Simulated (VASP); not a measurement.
# CdTe (F-43m) in VASP: relaxation of cell and atoms with PBE

Aim: the relaxation of cell and atoms of CdTe with PBE.

Program: VASP 6.6.1. These are calculated values, not measurements. Logs are shortened: lines on timing, memory, paths and dates and some standing lists are left out, and cuts for length are marked.

## (1) The cell of the first run

It takes space group F-43m (No. 216, cubic). The conventional cell has a = 6.619 Å, b = 6.619 Å, c = 6.619 Å, α = 90.00°, β = 90.00°, γ = 90.00°. Within 3.8 Å of Cd (site symmetry -43m) lie 4 Te at 2.87 Å. Te (site symmetry -43m) has 4 Cd at 2.87 Å within 3.8 Å.

## (2) Relaxation of cell and atoms, PBE

File INCAR:

```
PREC = Accurate
ENCUT = 500
EDIFF = 1E-7
ISMEAR = 0
SIGMA = 0.02
LREAL = F
LASPH = T
NELM = 120
ALGO = Normal
ISIF = 3
LWAVE = F
LCHARG = F
GGA = PE
IBRION = 2
NSW = 100
EDIFFG = -0.002
GGA_COMPAT = F
NELMIN = 4
```

File KPOINTS:

```
Automatic mesh
0
Gamma
  10 10 10
```

File POSCAR:

```
CdTe
1.0
    0.0000000000      3.3096311688      3.3096311688
    3.3096311688      0.0000000000      3.3096311688
    3.3096311688      3.3096311688      0.0000000000
Cd Te
1 1
Direct
    0.0000000000      0.0000000000      0.0000000000
    0.7500000000      0.7500000000      0.7500000000
```

Potentials or basis: VASP PAW PBE potentials, release 64 (Cd, Te).

Command:

```sh
$ cat potpaw_PBE.64/Cd/POTCAR potpaw_PBE.64/Te/POTCAR > POTCAR
$ mpirun -np 1 vasp_std > vasp.out
```

OUTCAR:

```text
PREC = Accurate
   ENCUT = 500
   EDIFF = 1E-7
   ISMEAR = 0
   LREAL = F
   LASPH = T
   NELM = 120
   ISIF = 3
   GGA = PE
   IBRION = 2
   NSW = 100
   EDIFFG = -0.002
   NELMIN = 4

 ion  position               nearest neighbor table
   1  0.000  0.000  0.000-   2 2.87   2 2.87   2 2.87   2 2.87
   2  0.750  0.750  0.750-   1 2.87   1 2.87   1 2.87   1 2.87

  LATTYP: Found a face centered cubic cell.
 ALAT       =     6.6192623376

  Lattice vectors:

 A1 = (   0.0000000000,   3.3096311688,   3.3096311688)
 A2 = (   3.3096311688,   0.0000000000,   3.3096311688)
 A3 = (   3.3096311688,   3.3096311688,   0.0000000000)

Analysis of symmetry for initial positions (statically):
=====================================================================
 Subroutine PRICEL returns:
 Original cell was already a primitive cell.

 Routine SETGRP: Setting up the symmetry group for a
 face centered cubic supercell.

 Subroutine GETGRP returns: Found 24 space group operations
 (whereof 24 operations were pure point group operations)
 out of a pool of 48 trial point group operations.

The static configuration has the point symmetry T_d .

Analysis of symmetry for dynamics (positions and initial velocities):
=====================================================================
 Subroutine PRICEL returns:
 Original cell was already a primitive cell.

 Routine SETGRP: Setting up the symmetry group for a
 face centered cubic supercell.

 Subroutine GETGRP returns: Found 24 space group operations
 (whereof 24 operations were pure point group operations)
 out of a pool of 48 trial point group operations.

The dynamic configuration has the point symmetry T_d .

 Subroutine INISYM returns: Found 24 space group operations
 (whereof 24 operations are pure point group operations),
 and found     1 'primitive' translations

----------------------------------------------------------------------------------------

                                     Primitive cell

  volume of cell :      72.5051

  direct lattice vectors                    reciprocal lattice vectors
     0.000000000  3.309631169  3.309631169    -0.151074236  0.151074236  0.151074236
     3.309631169  0.000000000  3.309631169     0.151074236 -0.151074236  0.151074236
     3.309631169  3.309631169  0.000000000     0.151074236  0.151074236 -0.151074236

  length of vectors
     4.680525285  4.680525285  4.680525285     0.261668252  0.261668252  0.261668252

  position of ions in fractional coordinates (direct lattice)
     0.000000000  0.000000000  0.000000000
     0.750000000  0.750000000  0.750000000

  ion indices of the primitive-cell ions
   primitive index   ion index
                 1           1
                 2           2

----------------------------------------------------------------------------------------

 KPOINTS: Automatic mesh

Automatic generation of k-mesh.
 Grid dimensions read from file:
 generate k-points for:   10   10   10

 Generating k-lattice:

  Cartesian coordinates                     Fractional coordinates (reciprocal lattice)
    -0.015107424  0.015107424  0.015107424     0.100000000  0.000000000  0.000000000
     0.015107424 -0.015107424  0.015107424     0.000000000  0.100000000  0.000000000
     0.015107424  0.015107424 -0.015107424     0.000000000  0.000000000  0.100000000

  Length of vectors
     0.026166825  0.026166825  0.026166825

  Shift w.r.t. Gamma in fractional coordinates (k-lattice)
     0.000000000  0.000000000  0.000000000

 Subroutine IBZKPT returns following result:
 ===========================================

 Found     47 irreducible k-points:

 Following reciprocal coordinates:
            Coordinates               Weight
  0.000000  0.000000  0.000000      1.000000
  0.100000  0.000000  0.000000      8.000000
  0.200000  0.000000  0.000000      8.000000
  0.300000  0.000000  0.000000      8.000000
  0.400000  0.000000  0.000000      8.000000
  0.500000  0.000000  0.000000      4.000000
[... 16 lines left out ...]
  0.300000  0.300000  0.000000      6.000000
  0.400000  0.300000  0.000000     24.000000
 [... further k-points ...]
   k-points           NKPTS =     47   k-points in BZ     NKDIM =     47   number of bands    NBANDS=     13
   number of dos      NEDOS =    301   number of ions     NIONS =      2
   total plane-waves  NPLWV =  46656
   dimension x,y,z NGX =    36 NGY =   36 NGZ =   36
   dimension x,y,z NGXF=    72 NGYF=   72 NGZF=   72
   ions per type =               1   1
   NGX,Y,Z   is equivalent  to a cutoff of  12.79, 12.79, 12.79 a.u.
   NGXF,Y,Z  is equivalent  to a cutoff of  25.57, 25.57, 25.57 a.u.
 SYSTEM =  unknown system
   PREC   = accura    normal or accurate (medium, high low for compatibility)
   ISTART =      0    job   : 0-new  1-cont  2-samecut
   ICHARG =      2    charge: 1-file 2-atom 10-const
   ISPIN  =      1    spin polarized calculation?
   LNONCOLLINEAR =      F non collinear calculations
   LSORBIT =      F    spin-orbit coupling
   LASPH  =      T    aspherical Exc in radial PAW
   ENCUT  =  500.0 eV  36.75 Ry    6.06 a.u.   8.53  8.53  8.53*2*pi/ulx,y,z
   NELM   =    120;   NELMIN=  4; NELMDL= -5     # of ELM steps
   EDIFF  = 0.1E-06   stopping-criterion for ELM
   LREAL  =      F    real-space projection
   EDIFFG = -.2E-02   stopping-criterion for IOM
   NSW    =    100    number of steps for IOM
   IBRION =      2    ionic relax: 0-MD 1-quasi-New 2-CG
   NFREE  =      1    steps in history (QN), initial steepest desc. (CG)
   ISIF   =      3    stress and relaxation
   ISYM   =      2    0-nonsym 1-usesym 2-fastsym
   POTIM  = 0.5000    time-step for ionic-motion
   TEBEG  =    0.0;   TEEND  =   0.0 temperature during run
   PSTRESS=    0.0 pullay stress
   NELECT =      18.0000    total number of electrons
   NUPDOWN=      -1.0000    fix difference up-down
   EMIN   =  10.00;   EMAX   =-10.00  energy-range for DOS
   EFERMI =   0.00;   METHOD = LEGACY
   ISMEAR =     0;   SIGMA  =   0.02  broadening in eV -4-tet -1-fermi 0-gaus
   EFERMI_NEDOS =   21; number of points for ismear=-14 and -15
   IALGO  =     38    algorithm
   IMIX   =      4    mixing-type and parameters
     AMIX     =   0.40;   BMIX     =  1.00
     AMIX_MAG =   1.60;   BMIX_MAG =  1.00
  volume/ion in A,a.u.               =      36.25       244.64
  Fermi-wavevector in a.u.,A,eV,Ry     =   1.028907  1.944352 14.403799  1.058649
  Thomas-Fermi vector in A             =   2.162927
   LORBIT       =      0    0 simple, 1 ext, 2 COOP (PROOUT), +10 PAW based schemes
   GGA     = PE    functional components
   LHFCALC =     F    Hartree Fock is set to
   AEXX    =    0.0000 exact exchange contribution
   IVDW    =     0    specifies the selected vdW correction
   LEPSILON=     F    determine dielectric tensor
   LRPA    =     F    only Hartree local field effects (RPA)
 conjugate gradient relaxation of ions
 non-spin polarized calculation
 Gauss-broadening in eV      SIGMA  =   0.02
  energy-cutoff  :      500.00
  volume of cell :       72.51
 maximum number of plane-waves:      1856
 NGX is ok and might be reduce to    36

--------------------------------------- Ionic step        1  -------------------------------------------

 number of electron      18.0000006 magnetization

 Free energy of the ion-electron system (eV)
  ---------------------------------------------------
  ext. energy  EPLUGINS =         0.00000000
  ---------------------------------------------------
  free energy    TOTEN  =        -4.81279978 eV

  energy without entropy =       -4.81279978  energy(sigma->0) =       -4.81279978

------------------------ aborting loop because EDIFF is reached ----------------------------------------

  FORCE on cell =-STRESS in cart. coord.  units (eV):
  Direction    XX          YY          ZZ          XY          YZ          ZX
  --------------------------------------------------------------------------------------
  -------------------------------------------------------------------------------------
  Total        0.0386686      0.0386686      0.0386686      0.0000000     -0.0000000     -0.0000000
  in kB        0.8544777      0.8544777      0.8544777      0.0000000     -0.0000000     -0.0000000
  external PRESSURE =       0.8544777 kB  Pullay stress =       0.0000000 kB

 VOLUME and BASIS-vectors are now :
 -----------------------------------------------------------------------------
  energy-cutoff  :      500.00
  volume of cell :       72.51
      direct lattice vectors                 reciprocal lattice vectors
     0.000000000  3.309631169  3.309631169    -0.151074236  0.151074236  0.151074236
     3.309631169  0.000000000  3.309631169     0.151074236 -0.151074236  0.151074236
     3.309631169  3.309631169  0.000000000     0.151074236  0.151074236 -0.151074236
[... 37 lines left out ...]
 POSITION                                       TOTAL-FORCE (eV/Angst)
 -----------------------------------------------------------------------------------
      3.31272      3.31272     -0.00000        -0.000000     -0.000000     -0.000000
      4.96908      4.96908      4.96908         0.000000      0.000000      0.000000
 -----------------------------------------------------------------------------------
    total drift:                               -0.000000     -0.000000      0.000000

  FREE ENERGIE OF THE ION-ELECTRON SYSTEM (eV)
  ---------------------------------------------------
  free  energy   TOTEN  =        -4.8128441936 eV

  energy  without entropy=       -4.8128441936  energy(sigma->0) =       -4.81284419

--------------------------------------- Ionic step        3  -------------------------------------------

 number of electron      18.0000006 magnetization

 Free energy of the ion-electron system (eV)
  ---------------------------------------------------
  ext. energy  EPLUGINS =         0.00000000
  ---------------------------------------------------
  free energy    TOTEN  =        -4.81284560 eV

  energy without entropy =       -4.81284560  energy(sigma->0) =       -4.81284560

 E-fermi :   1.9173     XC(G=0):  -8.2964

 val. band max:        1.7726652141   @ k =   0.0000   0.0000   0.0000
 cond. band min:       2.3471847058   @ k =   0.0000   0.0000   0.0000
 fundamental gap:      0.5745194917
 Fermi energy:         1.9172998523

 k-point     1 :       0.0000    0.0000    0.0000
  band No.  band energies     occupation
      1      -9.0466      2.00000
      2      -6.3083      2.00000
      3      -6.3083      2.00000
      4      -6.3083      2.00000
      5      -6.0934      2.00000
      6      -6.0934      2.00000
      7       1.7727      2.00000
      8       1.7727      2.00000
      9       1.7727      2.00000
     10       2.3472      0.00000
     11       6.4135      0.00000
     12       6.4135      0.00000
     13       6.4135      0.00000

 k-point     2 :       0.1000    0.0000    0.0000
  band No.  band energies     occupation
      1      -9.0141      2.00000
      2      -6.3023      2.00000
      3      -6.3023      2.00000
      4      -6.2815      2.00000
      5      -6.0939      2.00000
      6      -6.0939      2.00000
      7       0.8756      2.00000
      8       1.6938      2.00000
      9       1.6938      2.00000
     10       3.0696      0.00000
     11       6.3530      0.00000
[... 339 lines left out ...]
 k-point    24 :       0.4000    0.3000    0.0000
  band No.  band energies     occupation
      1      -8.6889      2.00000
      2      -6.2137      2.00000
      3      -6.2076      2.00000
      4      -6.1517      2.00000
      5      -6.0744      2.00000
      6      -5.8586      2.00000
      7      -1.6775      2.00000
      8       0.2707      2.00000
      9       0.4300      2.00000
     10       4.6386      0.00000
     11       5.1213      0.00000
     12       8.3804      0.00000
     13       9.0472      0.00000

 [... further k-points ...]

------------------------ aborting loop because EDIFF is reached ----------------------------------------

  FORCE on cell =-STRESS in cart. coord.  units (eV):
  Direction    XX          YY          ZZ          XY          YZ          ZX
  --------------------------------------------------------------------------------------
  -------------------------------------------------------------------------------------
  Total       -0.0003355     -0.0003355     -0.0003355      0.0000000      0.0000000     -0.0000000
  in kB       -0.0073962     -0.0073962     -0.0073962      0.0000000      0.0000000     -0.0000000
  external PRESSURE =      -0.0073962 kB  Pullay stress =       0.0000000 kB

 VOLUME and BASIS-vectors are now :
 -----------------------------------------------------------------------------
  energy-cutoff  :      500.00
  volume of cell :       72.68
      direct lattice vectors                 reciprocal lattice vectors
     0.000000000  3.312304061  3.312304061    -0.150952325  0.150952325  0.150952325
     3.312304061  0.000000000  3.312304061     0.150952325 -0.150952325  0.150952325
     3.312304061  3.312304061 -0.000000000     0.150952325  0.150952325 -0.150952325

 POSITION                                       TOTAL-FORCE (eV/Angst)
 -----------------------------------------------------------------------------------
      0.00000      0.00000      0.00000        -0.000000     -0.000000     -0.000000
      4.96846      4.96846      4.96846         0.000000      0.000000      0.000000
 -----------------------------------------------------------------------------------
    total drift:                               -0.000000     -0.000000      0.000000

  FREE ENERGIE OF THE ION-ELECTRON SYSTEM (eV)
  ---------------------------------------------------
  free  energy   TOTEN  =        -4.8128455977 eV

  energy  without entropy=       -4.8128455977  energy(sigma->0) =       -4.81284560

 reached required accuracy - stopping structural energy minimisation
```

Run time: 99 s. Hardware: 1 thread of AMD EPYC (Zen 3), shared host; peak memory 0.21 GiB.

Results:

* Free energy: -4.8128 eV
* Relaxed volume: 36.34 Å³/atom
* Relaxed cell: a = 4.684 Å, b = 4.684 Å, c = 4.684 Å, α = 60.00°, β = 60.00°, γ = 60.00°
* Space group after relaxing (to 0.1 Å): F-43m (No. 216)
* Energy gained by relaxing: 0.0 meV/atom
* Ionic steps: 3
* Pressure after relaxing: 0.0 GPa
* Band gap on the k mesh: 0.57 eV

Final structure:
```cif
data_structure
_symmetry_space_group_name_H-M 'P 1'
_symmetry_Int_Tables_number 1
_cell_length_a 4.6843
_cell_length_b 4.6843
_cell_length_c 4.6843
_cell_angle_alpha 60.000
_cell_angle_beta 60.000
_cell_angle_gamma 60.000
_cell_volume 72.68
loop_
_atom_site_label
_atom_site_type_symbol
_atom_site_fract_x
_atom_site_fract_y
_atom_site_fract_z
_atom_site_occupancy
Cd1 Cd 0.00000 0.00000 0.00000 1
Te1 Te 0.75000 0.75000 0.75000 1
```

Levels at points of the mesh, in eV from the valence-band top:
```tsv
k point	band 5	band 6	band 7	band 8	band 9	band 10	band 11	band 12	band 13
(0.00, 0.00, 0.00)	-7.87	-7.87	0.00	0.00	0.00	0.57	4.64	4.64	4.64
(0.50, 0.00, 0.00)	-7.86	-7.56	-4.06	-0.68	-0.68	1.75	5.21	5.21	7.01
(0.50, 0.50, 0.00)	-7.84	-7.45	-4.00	-1.65	-1.65	2.67	2.75	8.50	8.80
```

Caveat: semilocal functionals underestimate gaps, and a narrow one can read as zero; spin-orbit coupling is left out, which moves the levels of the heavy elements.
